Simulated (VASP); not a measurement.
A run of VASP 6.6.1 is set up as follows.

Contents of INCAR:

```
SYSTEM = AcC
  PREC = Accurate
  ENCUT = 520
  EDIFF = 1E-7
  ISMEAR = 0
  SIGMA = 0.05
  LREAL = .FALSE.
  LASPH = .TRUE.
  NELM = 100
  ALGO = Normal
  ISIF = 2
  LWAVE = .FALSE.
  LCHARG = .FALSE.
  GGA = PE
  NBANDS = 14
```

File KPOINTS:

```
Automatic mesh
0
G
  6 6 6
  0 0 0
```

Contents of POSCAR:

```
AcC
1.0
    0.0000000000      2.8426588275      2.8426588275
    2.8426588275      0.0000000000      2.8426588275
    2.8426588275      2.8426588275      0.0000000000
Ac C
1 1
Direct
    0.5000000000      0.5000000000      0.5000000000
    0.0000000000      0.0000000000      0.0000000000
```

Potentials or basis: VASP PAW PBE potentials, release 64 (Ac, C).

Launch:

```console
$ cat potpaw_PBE.64/Ac/POTCAR potpaw_PBE.64/C/POTCAR > POTCAR
$ mpirun -np 1 vasp_std > vasp.out
```

(1) Estimate the band gap on the k mesh.

(2) Estimate the pressure.

Answers

(1) zero (an odd number of electrons rules out a gap without spin polarisation).

(2) -1.8 GPa.

Caveat: spin-orbit coupling is left out, which moves the levels of the heavy elements; an odd number of electrons without spin polarisation forces a metal; a magnetic or distorted state may lie lower.

Time and hardware: the PBE single point behind this (2 atoms in its input) needed 17 s of wall time on one MPI rank of Intel Xeon Platinum 8488C (Sapphire Rapids). The host was shared, so the time is rough.
